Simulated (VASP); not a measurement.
# CO2 (Pbca) in VASP: further runs

The runs below take CO2 through single point, with PBE.

Program: VASP 6.6.1. These are calculated values, not measurements. Logs are shortened: lines on timing, memory, paths and dates and some standing lists are left out, and cuts for length are marked.

### 1 The cell of the first run

It takes space group Pbca (No. 61, orthorhombic). The conventional cell has a = 5.893 Å, b = 6.335 Å, c = 6.335 Å, α = 90.00°, β = 90.00°, γ = 90.00°. C (site symmetry -1) has 2 O at 1.20 Å within 1.6 Å. O (site symmetry 1) has 1 C at 1.20 Å within 1.6 Å.

### 2 Single point, PBE (19.71 Å³/atom)

INCAR

```
PREC = Accurate ; ENCUT = 520
EDIFF = 1E-6 ; ISMEAR = 0
SIGMA = 0.05 ; LREAL = False
LASPH = True ; NELM = 80
ALGO = Normal ; ISIF = 2
LWAVE = False ; LCHARG = False
GGA = PE ; NBANDS = 44
```

KPOINTS

```
Automatic mesh
0
Gamma
  4 4 4
```

POSCAR

```
CO2
1.0
    6.3352512761      0.0000000000      0.0000000000
    0.0000000000      6.3352512761      0.0000000000
    0.0000000000      0.0000000000      5.8930507370
C O
4 8
Direct
    0.0000000000      0.0000000000      0.0000000000
    0.5000000000      0.0000000000      0.5000000000
    0.5000000000      0.5000000000      0.0000000000
    0.0000000000      0.5000000000      0.5000000000
    0.1114834447      0.1114834447      0.1114834447
    0.3885165553      0.8885165553      0.6114834447
    0.6114834447      0.3885165553      0.8885165553
    0.8885165553      0.6114834447      0.3885165553
    0.8885165553      0.8885165553      0.8885165553
    0.6114834447      0.1114834447      0.3885165553
    0.3885165553      0.6114834447      0.1114834447
    0.1114834447      0.3885165553      0.6114834447
```

Potentials or basis: VASP PAW PBE potentials, release 64 (C, O).

Launch:

```
> cat potpaw_PBE.64/C/POTCAR potpaw_PBE.64/O/POTCAR > POTCAR
> mpirun -np 1 vasp_std > vasp.out
```

OUTCAR:

```text
PREC = Accurate
   ENCUT = 520
   EDIFF = 1E-6
   ISMEAR = 0
   LREAL = False
   LASPH = True
   NELM = 80
   ISIF = 2
   GGA = PE

 ion  position               nearest neighbor table
   1  0.000  0.000  0.000-   5 1.20   9 1.20
   2  0.500  0.000  0.500-   6 1.20  10 1.20
   3  0.500  0.500  0.000-   7 1.20  11 1.20
   4  0.000  0.500  0.500-   8 1.20  12 1.20
   5  0.111  0.111  0.111-   1 1.20
   6  0.389  0.889  0.611-   2 1.20
   7  0.611  0.389  0.889-   3 1.20
   8  0.889  0.611  0.389-   4 1.20
   9  0.889  0.889  0.889-   1 1.20
  10  0.611  0.111  0.389-   2 1.20
  11  0.389  0.611  0.111-   3 1.20
  12  0.111  0.389  0.611-   4 1.20

  LATTYP: Found a simple tetragonal cell.
 ALAT       =     6.3352512761
 C/A-ratio  =     0.9302000000

  Lattice vectors:

 A1 = (   6.3352512761,   0.0000000000,   0.0000000000)
 A2 = (   0.0000000000,   6.3352512761,   0.0000000000)
 A3 = (   0.0000000000,   0.0000000000,   5.8930507370)

Analysis of symmetry for initial positions (statically):
=====================================================================
 Subroutine PRICEL returns:
 Original cell was already a primitive cell.

 Routine SETGRP: Setting up the symmetry group for a
 simple tetragonal supercell.

 Subroutine GETGRP returns: Found  8 space group operations
 (whereof  2 operations were pure point group operations)
 out of a pool of 16 trial point group operations.

The static configuration has the point symmetry S_2 .
 The point group associated with its full space group is D_2h.

Analysis of symmetry for dynamics (positions and initial velocities):
=====================================================================
 Subroutine PRICEL returns:
 Original cell was already a primitive cell.

 Routine SETGRP: Setting up the symmetry group for a
 simple tetragonal supercell.

 Subroutine GETGRP returns: Found  8 space group operations
 (whereof  2 operations were pure point group operations)
 out of a pool of 16 trial point group operations.

The dynamic configuration has the point symmetry S_2 .
 The point group associated with its full space group is D_2h.

 Subroutine INISYM returns: Found  8 space group operations
 (whereof  2 operations are pure point group operations),
 and found     1 'primitive' translations

----------------------------------------------------------------------------------------

                                     Primitive cell

  volume of cell :     236.5200

  direct lattice vectors                    reciprocal lattice vectors
     6.335251276  0.000000000  0.000000000     0.157846936  0.000000000  0.000000000
     0.000000000  6.335251276  0.000000000     0.000000000  0.157846936  0.000000000
     0.000000000  0.000000000  5.893050737     0.000000000  0.000000000  0.169691395

  length of vectors
     6.335251276  6.335251276  5.893050737     0.157846936  0.157846936  0.169691395

  position of ions in fractional coordinates (direct lattice)
     0.000000000  0.000000000  0.000000000
     0.500000000  0.000000000  0.500000000
     0.500000000  0.500000000  0.000000000
     0.000000000  0.500000000  0.500000000
     0.111483445  0.111483445  0.111483445
     0.388516555  0.888516555  0.611483445
     0.611483445  0.388516555  0.888516555
     0.888516555  0.611483445  0.388516555
     0.888516555  0.888516555  0.888516555
     0.611483445  0.111483445  0.388516555
     0.388516555  0.611483445  0.111483445
     0.111483445  0.388516555  0.611483445

  ion indices of the primitive-cell ions
   primitive index   ion index
                 1           1
                 2           2
                 3           3
                 4           4
                 5           5
                 6           6
                 7           7
                 8           8
                 9           9
                10          10
                11          11
                12          12

----------------------------------------------------------------------------------------

 KPOINTS: Automatic mesh

Automatic generation of k-mesh.
 Grid dimensions read from file:
 generate k-points for:    4    4    4

 Generating k-lattice:

  Cartesian coordinates                     Fractional coordinates (reciprocal lattice)
     0.039461734  0.000000000  0.000000000     0.250000000  0.000000000  0.000000000
     0.000000000  0.039461734  0.000000000     0.000000000  0.250000000  0.000000000
     0.000000000  0.000000000  0.042422849     0.000000000  0.000000000  0.250000000

  Length of vectors
     0.039461734  0.039461734  0.042422849

  Shift w.r.t. Gamma in fractional coordinates (k-lattice)
     0.000000000  0.000000000  0.000000000

 Subroutine IBZKPT returns following result:
 ===========================================

 Found     27 irreducible k-points:

 Following reciprocal coordinates:
            Coordinates               Weight
  0.000000  0.000000  0.000000      1.000000
[... 58 lines left out ...]
 non-spin polarized calculation
 Gauss-broadening in eV      SIGMA  =   0.05
  energy-cutoff  :      520.00
  volume of cell :      236.52
 maximum number of plane-waves:      6398
   NGX = 23   NGY = 23   NGZ = 21

 number of electron      64.0000008 magnetization

 Free energy of the ion-electron system (eV)
  ---------------------------------------------------
  ext. energy  EPLUGINS =         0.00000000
  ---------------------------------------------------
  free energy    TOTEN  =       -92.12118392 eV

  energy without entropy =      -92.12118392  energy(sigma->0) =      -92.12118392

 E-fermi :  -4.8001     XC(G=0):  -6.6694

 val. band max:       -5.0061587188   @ k =   0.0000   0.0000   0.0000
 cond. band min:       1.3626554504   @ k =   0.0000   0.0000   0.0000
 fundamental gap:      6.3688141692
 Fermi energy:        -4.8000664869

 k-point     1 :       0.0000    0.0000    0.0000
  band No.  band energies     occupation
      1     -25.0993      2.00000
      2     -25.0298      2.00000
      3     -25.0277      2.00000
      4     -25.0166      2.00000
      5     -24.0543      2.00000
      6     -24.0522      2.00000
[... 36 lines left out ...]
     43       4.6257      0.00000
     44       5.0419      0.00000

 k-point     2 :       0.2500    0.0000    0.0000
  band No.  band energies     occupation
      1     -25.0892      2.00000
      2     -25.0403      2.00000
      3     -25.0260      2.00000
      4     -25.0183      2.00000
      5     -24.0538      2.00000
      6     -24.0523      2.00000
[... 36 lines left out ...]
     43       4.8451      0.00000
     44       5.1977      0.00000

 k-point     3 :       0.0000    0.2500    0.0000
  band No.  band energies     occupation
      1     -25.0890      2.00000
      2     -25.0384      2.00000
      3     -25.0279      2.00000
      4     -25.0186      2.00000
      5     -24.0508      2.00000
      6     -24.0505      2.00000
[... 36 lines left out ...]
     43       4.8526      0.00000
     44       5.1906      0.00000

 k-point     4 :       0.5000    0.0000    0.0000
  band No.  band energies     occupation
      1     -25.0650      2.00000
      2     -25.0650      2.00000
      3     -25.0221      2.00000
      4     -25.0221      2.00000
      5     -24.0528      2.00000
      6     -24.0528      2.00000
[... 882 lines left out ...]
     43       3.7433      0.00000
     44       3.7433      0.00000

 k-point    23 :       0.0000    0.5000    0.5000
  band No.  band energies     occupation
      1     -25.0434      2.00000
      2     -25.0434      2.00000
      3     -25.0434      2.00000
      4     -25.0434      2.00000
      5     -24.0447      2.00000
      6     -24.0447      2.00000
[... 36 lines left out ...]
     43       3.7435      0.00000
     44       3.7435      0.00000

 k-point    24 :       0.2500    0.2500    0.5000
  band No.  band energies     occupation
      1     -25.0508      2.00000
      2     -25.0508      2.00000
      3     -25.0359      2.00000
      4     -25.0359      2.00000
      5     -24.0463      2.00000
      6     -24.0463      2.00000
[... 36 lines left out ...]
     43       4.4218      0.00000
     44       4.4218      0.00000

 [... further k-points ...]

------------------------ aborting loop because EDIFF is reached ----------------------------------------

  FORCE on cell =-STRESS in cart. coord.  units (eV):
  Direction    XX          YY          ZZ          XY          YZ          ZX
  --------------------------------------------------------------------------------------
  -------------------------------------------------------------------------------------
  Total       -6.7231604     -6.6922902     -5.5999491      0.0000000      0.0000000      0.0000000
  in kB      -45.5424284    -45.3333149    -37.9338386      0.0000000      0.0000000      0.0000000
  external PRESSURE =     -42.9365273 kB  Pullay stress =       0.0000000 kB

 VOLUME and BASIS-vectors are now :
 -----------------------------------------------------------------------------
  energy-cutoff  :      520.00
  volume of cell :      236.52
      direct lattice vectors                 reciprocal lattice vectors
     6.335251276  0.000000000  0.000000000     0.157846936  0.000000000  0.000000000
     0.000000000  6.335251276  0.000000000     0.000000000  0.157846936  0.000000000
     0.000000000  0.000000000  5.893050737     0.000000000  0.000000000  0.169691395

 POSITION                                       TOTAL-FORCE (eV/Angst)
 -----------------------------------------------------------------------------------
      0.00000      0.00000      0.00000         0.000000      0.000000      0.000000
      3.16763      0.00000      2.94653         0.000000      0.000000      0.000000
      3.16763      3.16763      0.00000         0.000000      0.000000      0.000000
      0.00000      3.16763      2.94653         0.000000      0.000000      0.000000
      0.70628      0.70628      0.65698        -1.102879     -1.109890     -1.018901
      2.46135      5.62898      3.60350         1.102879      1.109890     -1.018901
      3.87390      2.46135      5.23607        -1.102879      1.109890      1.018901
      5.62898      3.87390      2.28955         1.102879     -1.109890      1.018901
      5.62898      5.62898      5.23607         1.102879      1.109890      1.018901
      3.87390      0.70628      2.28955        -1.102879     -1.109890      1.018901
      2.46135      3.87390      0.65698         1.102879     -1.109890     -1.018901
      0.70628      2.46135      3.60350        -1.102879      1.109890     -1.018901
 -----------------------------------------------------------------------------------
    total drift:                                0.000000      0.000000      0.000000

  FREE ENERGIE OF THE ION-ELECTRON SYSTEM (eV)
  ---------------------------------------------------
  free  energy   TOTEN  =       -92.1211839203 eV

  energy  without entropy=      -92.1211839203  energy(sigma->0) =      -92.12118392
```

Run time: 4.5 min. Hardware: 1 thread of AMD EPYC 7R13 (Zen 3), shared host; peak memory 0.39 GiB.

Results:

| Property | Result |
| --- | --- |
| Free energy | -92.1212 eV |
| Pressure | -4.3 GPa |
| Largest force | 1.867 eV/Å |
| Band gap on the k mesh | 6.37 eV |

Forces in eV/Å, atoms in the order of the input:
```
C    0.000  0.000  0.000
C    0.000  0.000  0.000
C    0.000  0.000  0.000
C    0.000  0.000  0.000
O   -1.103 -1.110 -1.019
O    1.103  1.110 -1.019
O   -1.103  1.110  1.019
O    1.103 -1.110  1.019
O    1.103  1.110  1.019
O   -1.103 -1.110  1.019
O    1.103 -1.110 -1.019
O   -1.103  1.110 -1.019
```

Caveat: the cell stands under tension; this functional lacks dispersion, which holds the molecules together, so the pressure and a relaxed volume are unreliable; forces of over 1 eV/Å act on the atoms, so gaps and moduli don't describe the material at rest.

### 3 Single point, PBE (19.71 Å³/atom)

INCAR

```
SYSTEM = CO2
ALGO = Normal ; EDIFF = 1E-7
ENCUT = 520 ; GGA = PE
ISIF = 2 ; ISMEAR = 0
LASPH = .True. ; LCHARG = .True.
LELF = .True. ; LREAL = .False.
LVHAR = .True. ; LWAVE = .False.
NBANDS = 44 ; NELM = 100
PREC = Accurate ; SIGMA = 0.05
```

KPOINTS

```
k-points
0
Gamma
  4 4 4
  0 0 0
```

POSCAR, as its differences from that of step 2:

```diff
@@ -2,5 +2,5 @@
 1.0
-    6.3352512761      0.0000000000      0.0000000000
-    0.0000000000      6.3352512761      0.0000000000
-    0.0000000000      0.0000000000      5.8930507370
+    5.9405582447      0.0000000000      0.0000000000
+    0.0000000000      5.9405582447      0.0000000000
+    0.0000000000      0.0000000000      6.7021378116
 C O
```

Potentials or basis: VASP PAW PBE potentials, release 64 (C, O).

Launch:

```
> cat potpaw_PBE.64/C/POTCAR potpaw_PBE.64/O/POTCAR > POTCAR
> mpirun -np 1 vasp_std > vasp.out
```

Wall time 5.2 min (1 thread of AMD EPYC 7R13 (Zen 3), shared host); peak memory 0.4 GiB.

It converged, with:

* Free energy: -92.0678 eV
* Pressure: -4.8 GPa
* Largest force: 2.096 eV/Å
* Band gap on the k mesh: 6.32 eV

Forces on the atoms (eV/Å):
```
C    0.000  0.000  0.000
C    0.000  0.000  0.000
C    0.000  0.000  0.000
C    0.000  0.000  0.000
O   -1.160 -1.146 -1.317
O    1.160  1.146 -1.317
O   -1.160  1.146  1.317
O    1.160 -1.146  1.317
O    1.160  1.146  1.317
O   -1.160 -1.146  1.317
O    1.160 -1.146 -1.317
O   -1.160  1.146 -1.317
```

Stress tensor (GPa, compression positive):
```
-4.32  0.00  0.00
 0.00 -4.26  0.00
 0.00  0.00 -5.74
```

Levels at points of the mesh, in eV from the valence-band top:
```tsv
k point	band 28	band 29	band 30	band 31	band 32	band 33	band 34	band 35	band 36	band 37
(0.00, 0.00, 0.00)	-0.18	-0.15	-0.14	-0.13	0.00	6.32	7.60	7.71	7.73	7.77
(0.50, 0.00, 0.00)	-0.23	-0.20	-0.20	-0.12	-0.12	7.64	7.64	7.71	7.71	7.81
(0.00, 0.50, 0.00)	-0.23	-0.20	-0.20	-0.11	-0.11	7.61	7.61	7.65	7.65	7.87
(0.50, 0.50, 0.00)	-0.23	-0.19	-0.19	-0.19	-0.19	7.63	7.63	7.63	7.63	8.09
(0.00, 0.00, 0.50)	-0.25	-0.22	-0.22	-0.07	-0.07	7.38	7.38	7.64	7.64	7.80
(0.50, 0.00, 0.50)	-0.25	-0.18	-0.18	-0.18	-0.18	7.67	7.67	7.67	7.67	8.02
(0.00, 0.50, 0.50)	-0.24	-0.18	-0.18	-0.18	-0.18	7.65	7.65	7.65	7.65	8.03
(0.50, 0.50, 0.50)	-0.27	-0.17	-0.17	-0.17	-0.17	7.67	7.67	7.67	7.67	8.17
```

Caveat: the cell stands under tension; this functional lacks dispersion, which holds the molecules together, so the pressure and a relaxed volume are unreliable; forces of over 1 eV/Å act on the atoms, so gaps and moduli don't describe the material at rest.

### 4 Single point, PBE (19.12 Å³/atom)

This run uses another cell than the first one, of 19.12 Å³/atom.

INCAR

```
  PREC = Accurate
  ENCUT = 520
  EDIFF = 1E-6
  ISMEAR = 0
  SIGMA = 0.05
  LREAL = False
  LASPH = True
  NELM = 60
  ALGO = Normal
  ISIF = 2
  LWAVE = False
  LCHARG = True
  GGA = PE
  LELF = True
  LVHAR = True
  NBANDS = 44
```

KPOINTS

```
Automatic mesh
0
Gamma
  4 4 4
```

POSCAR, as its differences from that of step 3:

```diff
@@ -2,5 +2,5 @@
 1.0
-    5.9405582447      0.0000000000      0.0000000000
-    0.0000000000      5.9405582447      0.0000000000
-    0.0000000000      0.0000000000      6.7021378116
+    6.3727039923      0.0000000000      0.0000000000
+    0.0000000000      6.3727039923      0.0000000000
+    0.0000000000      0.0000000000      5.6487648188
 C O
```

Launch:

```
> cat potpaw_PBE.64/C/POTCAR potpaw_PBE.64/O/POTCAR > POTCAR
> mpirun -np 1 vasp_std > vasp.out
```

Wall time 88 s (1 thread of Intel Xeon 6975P-C (Granite Rapids), shared host); peak memory 0.39 GiB.

It converged, with:

```
Free energy            : -92.2228 eV
Pressure               : -2.4 GPa
Largest force          : 0.979 eV/Å
Band gap on the k mesh : 6.41 eV
```

Forces in eV/Å, atoms in the order of the input:
```
C    0.000  0.000  0.000
C    0.000  0.000  0.000
C    0.000  0.000  0.000
C    0.000  0.000  0.000
O   -0.586 -0.599 -0.506
O    0.586  0.599 -0.506
O   -0.586  0.599  0.506
O    0.586 -0.599  0.506
O    0.586  0.599  0.506
O   -0.586 -0.599  0.506
O    0.586 -0.599 -0.506
O   -0.586  0.599 -0.506
```

Stress tensor (GPa, compression positive):
```
-2.67  0.00  0.00
 0.00 -2.60  0.00
 0.00  0.00 -1.80
```

Levels at points of the mesh, in eV from the valence-band top:
```csv
k point,band 29,band 30,band 31,band 32,band 33,band 34,band 35,band 36
"(0.00, 0.00, 0.00)",-0.16,-0.15,-0.15,0.00,6.41,7.81,7.85,7.91
"(0.50, 0.00, 0.00)",-0.22,-0.22,-0.08,-0.08,7.58,7.58,7.77,7.77
"(0.00, 0.50, 0.00)",-0.23,-0.23,-0.11,-0.11,7.58,7.58,7.87,7.87
"(0.50, 0.50, 0.00)",-0.23,-0.23,-0.23,-0.23,7.82,7.82,7.82,7.82
"(0.00, 0.00, 0.50)",-0.21,-0.21,-0.14,-0.14,7.84,7.84,7.86,7.86
"(0.50, 0.00, 0.50)",-0.19,-0.19,-0.19,-0.19,7.80,7.80,7.80,7.80
"(0.00, 0.50, 0.50)",-0.17,-0.17,-0.17,-0.17,7.83,7.83,7.83,7.83
"(0.50, 0.50, 0.50)",-0.17,-0.17,-0.17,-0.17,7.85,7.85,7.85,7.85
```

Caveat: this functional lacks dispersion, which holds the molecules together, so the pressure and a relaxed volume are unreliable. A k mesh can miss the band edges.

### 5 Overview

| cell | gap on the mesh (eV) | pressure (GPa) | largest force (eV/Å) |
| --- | --- | --- | --- |
| a = 6.335, b = 6.335, c = 5.893 Å, 12 atoms | 6.37 | -4.3 | 1.87 |
| a = 5.941, b = 5.941, c = 6.702 Å, 12 atoms | 6.32 | -4.8 | 2.10 |
| a = 6.373, b = 6.373, c = 5.649 Å, 12 atoms | 6.41 | -2.4 | 0.98 |

Alike in all rows: task single point; level PBE; potentials or basis VASP PAW PBE potentials, release 64 (C, O); no spin polarisation; k mesh 4 × 4 × 4; cutoff (eV) 520; smearing gaussian 0.05 eV.

Caveats: this functional lacks dispersion, which holds the molecules together, so the pressure and a relaxed volume are unreliable; the cell stands under tension (at least some runs); forces of over 1 eV/Å act on the atoms, so gaps and moduli don't describe the material at rest (at least some runs).

Absolute energies hang on the potentials; compare differences alone.
